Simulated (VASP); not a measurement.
# CsCl (Pm-3m) in VASP: a series of runs, part 2 of 2

VASP 6.6.1.

## (3) Vibrations by perturbation theory, PBEsol

This run uses another cell than the first one, of 33.59 Å³/atom.

Input file INCAR:

```
SYSTEM = CsCl
ALGO = Normal ; EDIFF = 1E-8
ENCUT = 500 ; GGA = PS
GGA_COMPAT = .False. ; IBRION = 8
ISIF = 2 ; ISMEAR = 0
LASPH = .True. ; LCHARG = .False.
LREAL = .False. ; LWAVE = .False.
NELM = 120 ; NSW = 1
PREC = Accurate ; SIGMA = 0.01
```

Input file KPOINTS:

```
k-points
0
Gamma
  6 6 6
  0 0 0
```

Input file POSCAR:

```
CsCl
1.0
    4.0653439108      0.0000000000      0.0000000000
    0.0000000000      4.0653439108      0.0000000000
    0.0000000000      0.0000000000      4.0653439108
Cs Cl
1 1
Direct
    0.0000000000      0.0000000000      0.0000000000
    0.5000000000      0.5000000000      0.5000000000
```

Potentials or basis: VASP PAW PBE potentials, release 64 (Cs_sv, Cl).

Launch:

```console
$ cat potpaw_PBE.64/Cs_sv/POTCAR potpaw_PBE.64/Cl/POTCAR > POTCAR
$ mpirun -np 1 vasp_std > vasp.out
```

OUTCAR:

```text
SYSTEM = CsCl
   EDIFF = 1E-8
   ENCUT = 500
   GGA = PS
   IBRION = 8
   ISIF = 2
   ISMEAR = 0
   LASPH = .True.
   LREAL = .False.
   NELM = 120
   NSW = 1
   PREC = Accurate

 ion  position               nearest neighbor table
   1  0.000  0.000  0.000-
   2  0.500  0.500  0.500-

  LATTYP: Found a simple cubic cell.
 ALAT       =     4.0653439108

  Lattice vectors:

 A1 = (   4.0653439108,   0.0000000000,   0.0000000000)
 A2 = (   0.0000000000,   4.0653439108,   0.0000000000)
 A3 = (   0.0000000000,   0.0000000000,   4.0653439108)

Analysis of symmetry for initial positions (statically):
=====================================================================
 Subroutine PRICEL returns:
 Original cell was already a primitive cell.

 Routine SETGRP: Setting up the symmetry group for a
 simple cubic supercell.

 Subroutine GETGRP returns: Found 48 space group operations
 (whereof 48 operations were pure point group operations)
 out of a pool of 48 trial point group operations.

The static configuration has the point symmetry O_h .

Analysis of symmetry for dynamics (positions and initial velocities):
=====================================================================
 Subroutine PRICEL returns:
 Original cell was already a primitive cell.

 Routine SETGRP: Setting up the symmetry group for a
 simple cubic supercell.

 Subroutine GETGRP returns: Found 48 space group operations
 (whereof 48 operations were pure point group operations)
 out of a pool of 48 trial point group operations.

The dynamic configuration has the point symmetry O_h .

 Subroutine INISYM returns: Found 48 space group operations
 (whereof 48 operations are pure point group operations),
 and found     1 'primitive' translations

----------------------------------------------------------------------------------------

                                     Primitive cell

  volume of cell :      67.1880

  direct lattice vectors                    reciprocal lattice vectors
     4.065343911  0.000000000  0.000000000     0.245981649  0.000000000  0.000000000
     0.000000000  4.065343911  0.000000000     0.000000000  0.245981649  0.000000000
     0.000000000  0.000000000  4.065343911     0.000000000  0.000000000  0.245981649

  length of vectors
     4.065343911  4.065343911  4.065343911     0.245981649  0.245981649  0.245981649

  position of ions in fractional coordinates (direct lattice)
     0.000000000  0.000000000  0.000000000
     0.500000000  0.500000000  0.500000000

  ion indices of the primitive-cell ions
   primitive index   ion index
                 1           1
                 2           2

[... 127 lines left out ...]
      2     -12.3989      2.00000
      3      -5.9443      2.00000
      4      -5.9443      2.00000
      5      -5.9443      2.00000
      6      -0.1820      2.00000
      7      -0.1820      2.00000
      8      -0.1820      2.00000
      9       5.0295      0.00000
     10       5.0295      0.00000
     11       5.0562      0.00000
     12       9.9634      0.00000
[... 273 lines left out ...]
      1     -19.2435      2.00000
      2     -12.2121      2.00000
      3      -6.5421      2.00000
      4      -6.5421      2.00000
      5      -6.5421      2.00000
      6      -1.4303      2.00000
      7      -1.4303      2.00000
      8      -1.4303      2.00000
      9       8.4158      0.00000
     10       8.4158      0.00000
     11       8.4158      0.00000
     12      10.4294      0.00000

------------------------ aborting loop because EDIFF is reached ----------------------------------------

  FORCE on cell =-STRESS in cart. coord.  units (eV):
  Direction    XX          YY          ZZ          XY          YZ          ZX
  --------------------------------------------------------------------------------------
  -------------------------------------------------------------------------------------
  Total        0.0361606      0.0361606      0.0361606      0.0000000      0.0000000     -0.0000000
  in kB        0.8622923      0.8622923      0.8622923      0.0000000      0.0000000     -0.0000000
  external PRESSURE =       0.8622923 kB  Pullay stress =       0.0000000 kB

 VOLUME and BASIS-vectors are now :
 -----------------------------------------------------------------------------
  energy-cutoff  :      500.00
  volume of cell :       67.19
      direct lattice vectors                 reciprocal lattice vectors
     4.065343911  0.000000000  0.000000000     0.245981649  0.000000000  0.000000000
     0.000000000  4.065343911  0.000000000     0.000000000  0.245981649  0.000000000
     0.000000000  0.000000000  4.065343911     0.000000000  0.000000000  0.245981649

 POSITION                                       TOTAL-FORCE (eV/Angst)
 -----------------------------------------------------------------------------------
      0.00000      0.00000      0.00000         0.000000      0.000000      0.000000
      2.03267      2.03267      2.03267         0.000000      0.000000      0.000000
 -----------------------------------------------------------------------------------
    total drift:                                0.000000      0.000000     -0.000000

  FREE ENERGIE OF THE ION-ELECTRON SYSTEM (eV)
  ---------------------------------------------------
  free  energy   TOTEN  =        -6.8449283361 eV

  energy  without entropy=       -6.8449283361  energy(sigma->0) =       -6.84492834

[... ionic steps 2 to 3 ...]

--------------------------------------- Ionic step        4  -------------------------------------------

------------------------ aborting loop because EDIFF is reached ----------------------------------------

[... ionic steps 5 to 6 ...]

--------------------------------------- Ionic step        7  -------------------------------------------

 Free energy of the ion-electron system (eV)
  ---------------------------------------------------
  ---------------------------------------------------
  free energy    TOTEN  =        -0.19811427 eV

  energy without entropy =       -0.19811427

------------------------ aborting loop because EDIFF is reached ----------------------------------------

 INTERNAL STRAIN TENSOR  FOR ION    2  DIRECTION 1   (eV/Angst):
 -----------------------------------------------------------------------------
     0.01556 -0.00000  0.00000
    -0.00000  0.00084  0.00000
     0.00000  0.00000  0.00084

 INTERNAL STRAIN TENSOR FOR ION    2 for displacements in x,y,z  (eV/Angst):
          X           Y           Z          XY          YZ          ZX
  --------------------------------------------------------------------------------
  x     0.00000     0.00000     0.00000     0.00000     0.00000     0.00000
  y     0.00000     0.00000     0.00000     0.00000     0.00000     0.00000
  z     0.00000     0.00000     0.00000     0.00000     0.00000     0.00000

 SECOND DERIVATIVES (NOT SYMMETRIZED)
 ------------------------------------
               1X          1Y          1Z          2X          2Y          2Z
  1X    -0.942001    0.000000   -0.000000    0.942001   -0.000000    0.000000
  1Y    -0.000000   -0.942001   -0.000000    0.000000    0.942001    0.000000
  1Z     0.000000   -0.000000   -0.942001    0.000000    0.000000    0.942001
  2X     0.939774    0.000000    0.000000   -0.939774   -0.000000    0.000000
  2Y     0.000000    0.939774   -0.000000   -0.000000   -0.939774    0.000000
  2Z    -0.000000    0.000000    0.939774    0.000000    0.000000   -0.939774

 Eigenvectors and eigenvalues of the dynamical matrix
 ----------------------------------------------------

   1 f  =    2.865446 THz    18.004128 2PiTHz   95.580987 cm-1    11.850527 meV
             X         Y         Z           dx          dy          dz
      0.000000  0.000000  0.000000     0.000000   -0.459327   -0.000000
      2.032672  2.032672  2.032672    -0.000000    0.888267    0.000000
[... 21 lines left out ...]
   6 f/i=    0.001384 THz     0.008695 2PiTHz    0.046159 cm-1     0.005723 meV
             X         Y         Z           dx          dy          dz
      0.000000  0.000000  0.000000    -0.053564    0.581766    0.669102
      2.032672  2.032672  2.032672    -0.027698    0.300834    0.345996

--------------------------------------------------------------------------------------------------------

 ELASTIC MODULI CONTR FROM IONIC RELAXATION (kBar)
 Direction    XX          YY          ZZ          XY          YZ          ZX
 --------------------------------------------------------------------------------
 XX           0.0000      0.0000      0.0000      0.0000      0.0000      0.0000
 YY           0.0000      0.0000      0.0000      0.0000      0.0000      0.0000
 ZZ           0.0000      0.0000      0.0000      0.0000      0.0000      0.0000
 XY           0.0000      0.0000      0.0000      0.0000      0.0000      0.0000
 YZ           0.0000      0.0000      0.0000      0.0000      0.0000      0.0000
 ZX           0.0000      0.0000      0.0000      0.0000      0.0000      0.0000
 --------------------------------------------------------------------------------
```

It took 90 s on 1 thread of Intel Xeon Platinum 8259CL at 2.50GHz (Skylake/Cascade Lake), shared host; peak memory 0.23 GiB.

What came out:

```yaml
Highest_phonon_frequency_at_Γ_LO-TO_splitting_left_out: 96 cm⁻¹
```

Phonon frequencies in cm⁻¹ (negative: imaginary):
```csv
q point,frequencies
"(0.000, 0.000, 0.000)",0 0 0 96 96 96
```

Caveat: the PAW data sets were made with another functional, which shifts forces and pressure a little; spin-orbit coupling is left out, which moves the levels of the heavy elements.

## (4) Vibrations by perturbation theory, PBEsol

This run uses another cell than the first one, of 33.59 Å³/atom.

Input file INCAR:

```
PREC = Accurate
ENCUT = 500
EDIFF = 1E-8
ISMEAR = 0
SIGMA = 0.01
LREAL = False
LASPH = True
NELM = 120
ALGO = Normal
ISIF = 2
LWAVE = False
LCHARG = False
GGA = PS
NBANDS = 15
IBRION = 8
NSW = 1
LEPSILON = True
GGA_COMPAT = False
```

Input file KPOINTS:

```
Automatic mesh
0
Gamma
  6 6 6
```

POSCAR is that of step 3.

Potentials or basis: VASP PAW PBE potentials, release 64 (Cs_sv, Cl).

Launch:

```console
$ cat potpaw_PBE.64/Cs_sv/POTCAR potpaw_PBE.64/Cl/POTCAR > POTCAR
$ mpirun -np 1 vasp_std > vasp.out
```

OUTCAR:

```text
PREC = Accurate
   ENCUT = 500
   EDIFF = 1E-8
   ISMEAR = 0
   LREAL = False
   LASPH = True
   NELM = 120
   ISIF = 2
   GGA = PS
   IBRION = 8
   NSW = 1
   LEPSILON = True

 ion  position               nearest neighbor table
   1  0.000  0.000  0.000-
   2  0.500  0.500  0.500-

  LATTYP: Found a simple cubic cell.
 ALAT       =     4.0653439108

  Lattice vectors:

 A1 = (   4.0653439108,   0.0000000000,   0.0000000000)
[... 677 lines left out ...]
      0.000000  0.000000  0.000000    -0.000000   -0.290339   -0.355841
      2.032672  2.032672  2.032672    -0.000000    0.561575    0.688269
[... 21 lines left out ...]
   6 f/i=    0.001168 THz     0.007339 2PiTHz    0.038962 cm-1     0.004831 meV
             X         Y         Z           dx          dy          dz
      0.000000  0.000000  0.000000    -0.190798   -0.848892   -0.179048
      2.032672  2.032672  2.032672    -0.098644   -0.438885   -0.092570

--------------------------------------------------------------------------------------------------------

 MACROSCOPIC STATIC DIELECTRIC TENSOR IONIC CONTRIBUTION
 ------------------------------------------------------
           5.130386     0.000000    -0.000000
           0.000000     5.130386     0.000000
          -0.000000     0.000000     5.130386
 ------------------------------------------------------

 ELASTIC MODULI CONTR FROM IONIC RELAXATION (kBar)
 Direction    XX          YY          ZZ          XY          YZ          ZX
 --------------------------------------------------------------------------------
 XX           0.0000      0.0000      0.0000      0.0000      0.0000      0.0000
 YY           0.0000      0.0000      0.0000      0.0000      0.0000      0.0000
 ZZ           0.0000      0.0000      0.0000      0.0000      0.0000      0.0000
 XY           0.0000      0.0000      0.0000      0.0000      0.0000      0.0000
 YZ           0.0000      0.0000      0.0000      0.0000      0.0000      0.0000
 ZX           0.0000      0.0000      0.0000      0.0000      0.0000      0.0000
 --------------------------------------------------------------------------------

 PIEZOELECTRIC TENSOR IONIC CONTR  for field in x, y, z        (C/m^2)
          XX          YY          ZZ          XY          YZ          ZX
  --------------------------------------------------------------------------------
  x     0.00000     0.00000     0.00000     0.00000     0.00000     0.00000
  y     0.00000     0.00000     0.00000     0.00000     0.00000     0.00000
  z     0.00000     0.00000     0.00000     0.00000     0.00000     0.00000
```

stdout:

```text
POSCAR found type information on POSCAR CsCl
 POSCAR found :  2 types and       2 ions
 scaLAPACK will be used
 -----------------------------------------------------------------------------
|                                                                             |
|                                                                             |
|     You enforced a specific xc type in the INCAR file but a different       |
[... 39 lines left out ...]
 force on displaced ion       1 direction 1 :  -0.942   0.000  -0.000
 Born effective charge ion    1 direction 1 :   1.339   0.000   0.000
 Linear response progress:
 first order change of Fermi-energy   0.54439E-04
 force on displaced ion       2 direction 1 :  -0.940   0.000   0.000
 Born effective charge ion    2 direction 1 :  -1.339   0.000   0.000
 Born effective charges drift removed
 Linear response finished
```

Wall time 4.6 min (1 thread of Intel Xeon Platinum 8259CL at 2.50GHz (Skylake/Cascade Lake), shared host); peak memory 0.25 GiB.

What came out:

- Electronic dielectric tensor (diagonal): 2.98
- Born charges (mean of the diagonal): Cs +1.34; Cl -1.34 e
- Highest phonon frequency at Γ, LO-TO splitting left out: 96 cm⁻¹

Phonon frequencies in cm⁻¹ (negative: imaginary):
```tsv
q point	frequencies
(0.000, 0.000, 0.000)	0 0 0 96 96 96
```

Electronic dielectric tensor:
```
2.98 0.00 0.00
0.00 2.98 0.00
0.00 0.00 2.98
```

Born effective charge tensors (e):
atom 1, Cs
```
1.34 0.00 0.00
0.00 1.34 0.00
0.00 0.00 1.34
```
atom 2, Cl
```
-1.34  0.00  0.00
 0.00 -1.34  0.00
 0.00  0.00 -1.34
```

Caveat: the PAW data sets were made with another functional, which shifts forces and pressure a little; spin-orbit coupling is left out, which moves the levels of the heavy elements.
